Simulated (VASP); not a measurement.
# Sr3Ta2O (P6/mmm) in VASP: notebook

Runs on Sr3Ta2O. Level: PBE. Tasks: relaxation of cell and atoms, single point.

All numbers are computed with VASP 6.6.1; they aren't measurements. Logs are shortened: lines on timing, memory, paths and dates and some standing lists are left out, and cuts for length are marked.

## 1. The cell of the first run

It takes space group P6/mmm (No. 191, hexagonal). Conventional cell: a = 5.823 Å, b = 5.823 Å, c = 5.526 Å, α = 90.00°, β = 90.00°, γ = 120.00°. Sr (site symmetry mmm) has 4 Sr at 2.91 Å and 4 Ta at 3.13 Å within 3.8 Å. Ta (site symmetry 6mm) has 1 O at 1.61 Å within 2.1 Å. Within 2.1 Å of O (site symmetry 6/mmm) lie 2 Ta at 1.61 Å.

The cell was generated, and may not be a known phase.

## 2. Relaxation of cell and atoms, PBE

INCAR

```
PREC     = Accurate       # precision mode
ENCUT    = 700            # plane-wave cutoff, eV
EDIFF    = 1E-7           # SCF threshold, eV
ISMEAR   = 0              # smearing method
SIGMA    = 0.1            # smearing width, eV
LREAL    = F              # projectors in reciprocal space
LASPH    = T              # aspherical terms in the spheres
NELM     = 120            # most SCF steps
ALGO     = Normal         # electronic algorithm
ISIF     = 3              # what is computed and relaxed
LWAVE    = F              # write WAVECAR
LCHARG   = F              # write CHGCAR
GGA      = PE             # functional
IBRION   = 2              # ionic algorithm
NSW      = 90             # ionic steps
EDIFFG   = -0.04          # ionic threshold
GGA_COMPAT= F            
NELMIN   = 4
```

KPOINTS

```
Automatic mesh
0
Gamma
  3 3 4
```

POSCAR

```
Sr3Ta2O
1.0
    5.8230094900      0.0000000000      0.0000000000
   -2.9115047400      5.0428741400      0.0000000000
    0.0000000000      0.0000000000      5.5259330500
Sr Ta O
3 2 1
Direct
    0.5000000000      0.0000000000      0.0000000000
    0.0000000000      0.5000000000      0.0000000000
    0.5000000000      0.5000000000      0.0000000000
    0.0000000000      0.0000000000      0.7915370300
    0.0000000000      0.0000000000      0.2084629700
    0.0000000000      0.0000000000      0.5000000000
```

Potentials or basis: VASP PAW PBE potentials, release 64 (Sr_sv, Ta_sv_GW, O).

Started as:

```console
$ cat potpaw_PBE.64/Sr_sv/POTCAR potpaw_PBE.64/Ta_sv_GW/POTCAR potpaw_PBE.64/O/POTCAR > POTCAR
$ mpirun -np 1 vasp_std > vasp.out
```

OUTCAR:

```text
PREC = Accurate
   ENCUT = 700
   EDIFF = 1E-7
   ISMEAR = 0
   LREAL = F
   LASPH = T
   NELM = 120
   ISIF = 3
   GGA = PE
   IBRION = 2
   NSW = 90
   EDIFFG = -0.04
   NELMIN = 4

 ion  position               nearest neighbor table
   1  0.500  0.000  0.000-   3 2.91   3 2.91   2 2.91   2 2.91   4 3.13   4 3.13   5 3.13   5 3.13
                             2 5.04   2 5.04   3 5.04   3 5.04
   2  0.000  0.500  0.000-   1 2.91   1 2.91   3 2.91   3 2.91   4 3.13   5 3.13   4 3.13   5 3.13
                             3 5.04   3 5.04   1 5.04   1 5.04
   3  0.500  0.500  0.000-   1 2.91   1 2.91   2 2.91   2 2.91   4 3.13   5 3.13   4 3.13   5 3.13
                             2 5.04   2 5.04   1 5.04   1 5.04
   4  0.000  0.000  0.792-   6 1.61   5 2.30   2 3.13   2 3.13   3 3.13   3 3.13   1 3.13   1 3.13
                             5 3.22
   5  0.000  0.000  0.208-   6 1.61   4 2.30   2 3.13   2 3.13   3 3.13   3 3.13   1 3.13   1 3.13
                             4 3.22
   6  0.000  0.000  0.500-   4 1.61   5 1.61

  LATTYP: Found a hexagonal cell.
 ALAT       =     5.8230094900
 C/A-ratio  =     0.9489823191

  Lattice vectors:

 A1 = (   5.8230094900,   0.0000000000,   0.0000000000)
 A2 = (  -2.9115047400,   5.0428741400,   0.0000000000)
 A3 = (   0.0000000000,   0.0000000000,   5.5259330500)

Analysis of symmetry for initial positions (statically):
=====================================================================
 Subroutine PRICEL returns:
 Original cell was already a primitive cell.

 Routine SETGRP: Setting up the symmetry group for a
 hexagonal supercell.

 Subroutine GETGRP returns: Found 24 space group operations
 (whereof 24 operations were pure point group operations)
 out of a pool of 24 trial point group operations.

The static configuration has the point symmetry D_6h.

Analysis of symmetry for dynamics (positions and initial velocities):
=====================================================================
 Subroutine PRICEL returns:
 Original cell was already a primitive cell.

 Routine SETGRP: Setting up the symmetry group for a
 hexagonal supercell.

 Subroutine GETGRP returns: Found 24 space group operations
 (whereof 24 operations were pure point group operations)
 out of a pool of 24 trial point group operations.

The dynamic configuration has the point symmetry D_6h.

 Subroutine INISYM returns: Found 24 space group operations
 (whereof 24 operations are pure point group operations),
 and found     1 'primitive' translations

----------------------------------------------------------------------------------------

                                     Primitive cell

  volume of cell :     162.2674

  direct lattice vectors                    reciprocal lattice vectors
     5.823009490  0.000000000  0.000000000     0.171732504  0.099149807  0.000000000
    -2.911504740  5.042874140  0.000000000     0.000000000  0.198299615  0.000000000
     0.000000000  0.000000000  5.525933050     0.000000000  0.000000000  0.180964914

  length of vectors
     5.823009490  5.823009483  5.525933050     0.198299615  0.198299615  0.180964914

  position of ions in fractional coordinates (direct lattice)
     0.500000000  0.000000000  0.000000000
     1.000000000  0.500000000  0.000000000
     0.500000000  0.500000000  0.000000000
     0.000000000  0.000000000  0.791537030
     0.000000000  0.000000000  0.208462970
     0.000000000  0.000000000  0.500000000

  ion indices of the primitive-cell ions
   primitive index   ion index
                 1           1
                 2           2
                 3           3
                 4           4
                 5           5
                 6           6

----------------------------------------------------------------------------------------

 KPOINTS: Automatic mesh

Automatic generation of k-mesh.
 Grid dimensions read from file:
 generate k-points for:    3    3    4

 Generating k-lattice:

  Cartesian coordinates                     Fractional coordinates (reciprocal lattice)
     0.057244168  0.033049936  0.000000000     0.333333333  0.000000000  0.000000000
     0.000000000  0.066099872  0.000000000     0.000000000  0.333333333  0.000000000
     0.000000000  0.000000000  0.045241229     0.000000000  0.000000000  0.250000000

  Length of vectors
     0.066099872  0.066099872  0.045241229

  Shift w.r.t. Gamma in fractional coordinates (k-lattice)
     0.000000000  0.000000000  0.000000000

 Subroutine IBZKPT returns following result:
 ===========================================

 Found      9 irreducible k-points:

 Following reciprocal coordinates:
            Coordinates               Weight
  0.000000  0.000000  0.000000      1.000000
  0.333333 -0.000000  0.000000      6.000000
  0.333333  0.333333  0.000000      2.000000
  0.000000  0.000000  0.250000      2.000000
  0.333333 -0.000000  0.250000     12.000000
  0.333333  0.333333  0.250000      4.000000
  0.000000  0.000000  0.500000      1.000000
  0.333333 -0.000000  0.500000      6.000000
  0.333333  0.333333  0.500000      2.000000
   k-points           NKPTS =      9   k-points in BZ     NKDIM =      9   number of bands    NBANDS=     37
   number of dos      NEDOS =    301   number of ions     NIONS =      6
   total plane-waves  NPLWV = 120000
   dimension x,y,z NGX =    50 NGY =   50 NGZ =   48
   dimension x,y,z NGXF=   100 NGYF=  100 NGZF=   96
   ions per type =               3   2   1
   NGX,Y,Z   is equivalent  to a cutoff of  14.27, 14.27, 14.44 a.u.
   NGXF,Y,Z  is equivalent  to a cutoff of  28.55, 28.55, 28.88 a.u.
 SYSTEM =  unknown system
   PREC   = accura    normal or accurate (medium, high low for compatibility)
   ISTART =      0    job   : 0-new  1-cont  2-samecut
   ICHARG =      2    charge: 1-file 2-atom 10-const
   ISPIN  =      1    spin polarized calculation?
   LNONCOLLINEAR =      F non collinear calculations
   LSORBIT =      F    spin-orbit coupling
   LASPH  =      T    aspherical Exc in radial PAW
   ENCUT  =  700.0 eV  51.45 Ry    7.17 a.u.  12.56 12.56 11.92*2*pi/ulx,y,z
   NELM   =    120;   NELMIN=  4; NELMDL= -5     # of ELM steps
   EDIFF  = 0.1E-06   stopping-criterion for ELM
   LREAL  =      F    real-space projection
   EDIFFG = -.4E-01   stopping-criterion for IOM
   NSW    =     90    number of steps for IOM
   IBRION =      2    ionic relax: 0-MD 1-quasi-New 2-CG
   NFREE  =      1    steps in history (QN), initial steepest desc. (CG)
   ISIF   =      3    stress and relaxation
   ISYM   =      2    0-nonsym 1-usesym 2-fastsym
   POTIM  = 0.5000    time-step for ionic-motion
   TEBEG  =    0.0;   TEEND  =   0.0 temperature during run
   PSTRESS=    0.0 pullay stress
   NELECT =      62.0000    total number of electrons
   NUPDOWN=      -1.0000    fix difference up-down
   EMIN   =  10.00;   EMAX   =-10.00  energy-range for DOS
   EFERMI =   0.00;   METHOD = LEGACY
   ISMEAR =     0;   SIGMA  =   0.10  broadening in eV -4-tet -1-fermi 0-gaus
   EFERMI_NEDOS =   21; number of points for ismear=-14 and -15
   IALGO  =     38    algorithm
   IMIX   =      4    mixing-type and parameters
     AMIX     =   0.40;   BMIX     =  1.00
     AMIX_MAG =   1.60;   BMIX_MAG =  1.00
  volume/ion in A,a.u.               =      27.04       182.51
  Fermi-wavevector in a.u.,A,eV,Ry     =   1.187941  2.244884 19.200603  1.411205
  Thomas-Fermi vector in A             =   2.324082
   LORBIT       =      0    0 simple, 1 ext, 2 COOP (PROOUT), +10 PAW based schemes
   GGA     = PE    functional components
   LHFCALC =     F    Hartree Fock is set to
   AEXX    =    0.0000 exact exchange contribution
   IVDW    =     0    specifies the selected vdW correction
   LEPSILON=     F    determine dielectric tensor
   LRPA    =     F    only Hartree local field effects (RPA)
 conjugate gradient relaxation of ions
 non-spin polarized calculation
 Gauss-broadening in eV      SIGMA  =   0.10
  energy-cutoff  :      700.00
  volume of cell :      162.27
 maximum number of plane-waves:      6852
 NGX is ok and might be reduce to    50

--------------------------------------- Ionic step        1  -------------------------------------------

 number of electron      62.0000001 magnetization

 Free energy of the ion-electron system (eV)
  ---------------------------------------------------
  ext. energy  EPLUGINS =         0.00000000
  ---------------------------------------------------
  free energy    TOTEN  =       -26.62408521 eV

  energy without entropy =      -26.58062651  energy(sigma->0) =      -26.60235586

 E-fermi :   4.2087     XC(G=0):  -9.2019

 val. band max:        4.1971652617   @ k =   0.3333  -0.0000   0.2500
 cond. band min:       4.2727382524   @ k =   0.3333   0.3333   0.2500
 fundamental gap:      0.0755729907
 Fermi energy:         4.2087326912

 k-point     1 :       0.0000    0.0000    0.0000
  band No.  band energies     occupation
      1     -63.5388      2.00000
      2     -63.2487      2.00000
      3     -32.7547      2.00000
      4     -31.5837      2.00000
      5     -30.9993      2.00000
      6     -30.9993      2.00000
[... 462 lines left out ...]
  FREE ENERGIE OF THE ION-ELECTRON SYSTEM (eV)
  ---------------------------------------------------
  free  energy   TOTEN  =       -28.2274120937 eV

  energy  without entropy=      -28.2067277621  energy(sigma->0) =      -28.21706993

[... ionic steps 4 to 17 ...]

--------------------------------------- Ionic step       18  -------------------------------------------

 number of electron      62.0000004 magnetization

------------------------ aborting loop because EDIFF is reached ----------------------------------------

  FORCE on cell =-STRESS in cart. coord.  units (eV):
  Direction    XX          YY          ZZ          XY          YZ          ZX
  --------------------------------------------------------------------------------------
  -------------------------------------------------------------------------------------
  Total        0.3147032      0.3147032     -0.8151752      0.0000000      0.0000000      0.0000000
  in kB        1.8153698      1.8153698     -4.7023500      0.0000000      0.0000000      0.0000000
  external PRESSURE =      -0.3572035 kB  Pullay stress =       0.0000000 kB
[... 65 lines left out ...]
  energy  without entropy=      -35.4101267725  energy(sigma->0) =      -35.42800030

--------------------------------------- Ionic step       20  -------------------------------------------

 number of electron      62.0000005 magnetization

 Free energy of the ion-electron system (eV)
  ---------------------------------------------------
  ext. energy  EPLUGINS =         0.00000000
  ---------------------------------------------------
  free energy    TOTEN  =       -35.44617555 eV

  energy without entropy =      -35.41015053  energy(sigma->0) =      -35.42816304

 E-fermi :   1.6330     XC(G=0):  -7.1459

 val. band max:        1.5295961218   @ k =   0.0000   0.0000   0.0000
 cond. band min:       1.6633891668   @ k =   0.3333   0.3333   0.0000
 fundamental gap:      0.1337930450
 Fermi energy:         1.6329516036

 k-point     1 :       0.0000    0.0000    0.0000
  band No.  band energies     occupation
      1     -66.8210      2.00000
      2     -66.6595      2.00000
      3     -34.6391      2.00000
      4     -34.5745      2.00000
      5     -34.5745      2.00000
      6     -34.2381      2.00000
[... 382 lines left out ...]
  FREE ENERGIE OF THE ION-ELECTRON SYSTEM (eV)
  ---------------------------------------------------
  free  energy   TOTEN  =       -35.4461755507 eV

  energy  without entropy=      -35.4101505255  energy(sigma->0) =      -35.42816304

 reached required accuracy - stopping structural energy minimisation
```

Wall time 36 min (1 thread of AMD EPYC 7R13 (Zen 3), shared host); peak memory 0.4 GiB.

Results:

- Free energy: -35.4462 eV
- Relaxed volume: 46.38 Å³/atom
- Relaxed cell: a = 7.178 Å, b = 7.178 Å, c = 6.236 Å, α = 90.00°, β = 90.00°, γ = 120.00°
- Space group after relaxing (to 0.1 Å): P6/mmm (No. 191)
- Pressure after relaxing: 0.0 GPa
- Largest force after relaxing: 0.006 eV/Å
- Band gap on the k mesh: zero (bands 31 and 32 overlap by 0.17 eV)

Forces in eV/Å, atoms in the order of the input:
```
Sr   0.000  0.000  0.000
Sr   0.000  0.000  0.000
Sr   0.000  0.000  0.000
Ta   0.000  0.000 -0.006
Ta   0.000  0.000  0.006
O    0.000  0.000  0.000
```

Final structure:
```xyz
6
Lattice="7.1782 0.0000 0.0000 -3.5891 6.2165 0.0000 0.0000 0.0000 6.2360" Properties=species:S:1:pos:R:3 pbc="T T T"
Sr    0.0000    6.2165    0.0000
Sr   -1.7945    3.1082    0.0000
Sr    1.7945    3.1082    0.0000
Ta    0.0000    0.0000    5.0207
Ta    0.0000    0.0000    1.2153
O    -3.5891    6.2165    3.1180
```

Caveat: the k points lie up to 0.34 Å⁻¹ apart in the final cell; the volume moved by over 15 % at a fixed basis, so the end points are rough; spin-orbit coupling is left out, which moves the levels of the heavy elements.

## 3. Single point, PBE, collinear spin

INCAR

```
  PREC = Accurate
  ENCUT = 700
  EDIFF = 1E-6
  ISMEAR = 0
  SIGMA = 0.1
  LREAL = F
  LASPH = T
  NELM = 200
  ALGO = Normal
  ISIF = 2
  LWAVE = F
  LCHARG = F
  ISPIN = 2
  MAGMOM = 0 0 0 1 1 0
  LORBIT = 11
  LMAXMIX = 4
  GGA = PE
  NBANDS = 44
  GGA_COMPAT = F
```

KPOINTS is that of step 2.

POSCAR is that of step 2.

Potentials or basis: VASP PAW PBE potentials, release 64 (Sr_sv, Ta_sv_GW, O).

Started as:

```console
$ cat potpaw_PBE.64/Sr_sv/POTCAR potpaw_PBE.64/Ta_sv_GW/POTCAR potpaw_PBE.64/O/POTCAR > POTCAR
$ mpirun -np 1 vasp_std > vasp.out
```

Wall time 3.4 min (1 thread of Intel Xeon 6975P-C (Granite Rapids), shared host); peak memory 0.53 GiB.

Results (log left out):

- Free energy: -26.6241 eV
- Pressure: 36.0 GPa
- Largest force: 12.955 eV/Å
- Net moment: 0.09 μB per cell
- Valence electrons inside the program's atomic spheres: Sr 8.35; Ta 12.92; O 5.39

Forces on the atoms (eV/Å):
```
Sr    0.000   0.000   0.000
Sr    0.000   0.000   0.000
Sr    0.000   0.000   0.000
Ta    0.000   0.000  12.955
Ta    0.000   0.000 -12.955
O     0.000   0.000   0.000
```

Stress tensor (GPa, compression positive):
```
24.64  0.00  0.00
 0.00 24.64  0.00
 0.00  0.00 58.81
```

Levels at points of the mesh, in eV from the Fermi level:
Spin up:
```
           k point  band 29  band 30  band 31  band 32  band 33  band 34
(0.00, 0.00, 0.00)    -0.31    -0.16     0.20     0.71     0.71     1.22
(0.00, 0.00, 0.50)    -1.32    -1.32    -1.28    -0.52     0.83     0.83
```
Spin down:
| k point | band 27 | band 28 | band 29 | band 30 | band 31 | band 32 | band 33 | band 34 | band 35 | band 36 |
| --- | --- | --- | --- | --- | --- | --- | --- | --- | --- | --- |
| (0.00, 0.00, 0.00) | -1.79 | -1.55 | -0.29 | -0.12 | 0.21 | 0.72 | 0.72 | 1.23 | 1.23 | 1.46 |
| (0.00, 0.00, 0.50) | -1.58 | -1.58 | -1.31 | -1.31 | -1.23 | -0.49 | 0.84 | 0.84 | 0.92 | 0.92 |

Caveat: the k points lie up to 0.42 Å⁻¹ apart; spin-orbit coupling is left out, which moves the levels of the heavy elements; forces of over 1 eV/Å act on the atoms, so gaps and moduli don't describe the material at rest.

The gap in the log of VASP goes by the Fermi energy; the results here count the filled bands.